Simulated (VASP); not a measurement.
Input of a VASP 6.6.1 run:

Contents of INCAR:

```
  PREC = Accurate
  ENCUT = 500
  EDIFF = 1E-7
  ISMEAR = 0
  SIGMA = 0.05
  LREAL = F
  LASPH = T
  NELM = 120
  ALGO = Normal
  ISIF = 3
  LWAVE = F
  LCHARG = F
  GGA = PE
  IBRION = 2
  NSW = 80
  EDIFFG = -0.03
  GGA_COMPAT = F
  NELMIN = 4
```

KPOINTS

```
regular mesh
0
Gamma
  8 8 4
```

Contents of POSCAR:

```
Nb
1.0
    2.9397616552      0.0000000000      0.0000000000
   -1.4698808276      2.5459082745      0.0000000000
    0.0000000000      0.0000000000      4.8016107035
Nb
2
Direct
    0.3333333333      0.6666666667      0.7500000000
    0.6666666667      0.3333333333      0.2500000000
```

Potentials or basis: VASP PAW PBE potentials, release 64 (Nb_sv).

Run with:

```bash
$ cat potpaw_PBE.64/Nb_sv/POTCAR > POTCAR
$ mpirun -np 1 vasp_std > vasp.out
```

(1) What does it give for the relaxed volume?

(2) Predict the relaxed cell.

Answers

(1) 18.72 Å³/atom.

(2) a = 2.872 Å, b = 2.872 Å, c = 5.242 Å, α = 90.00°, β = 90.00°, γ = 120.00°.

Cost: the PBE cell relaxation behind this (2 atoms in its input) needed 3.1 min of wall time on one MPI rank of Intel Xeon (Emerald Rapids). The host was shared, so the time is rough.
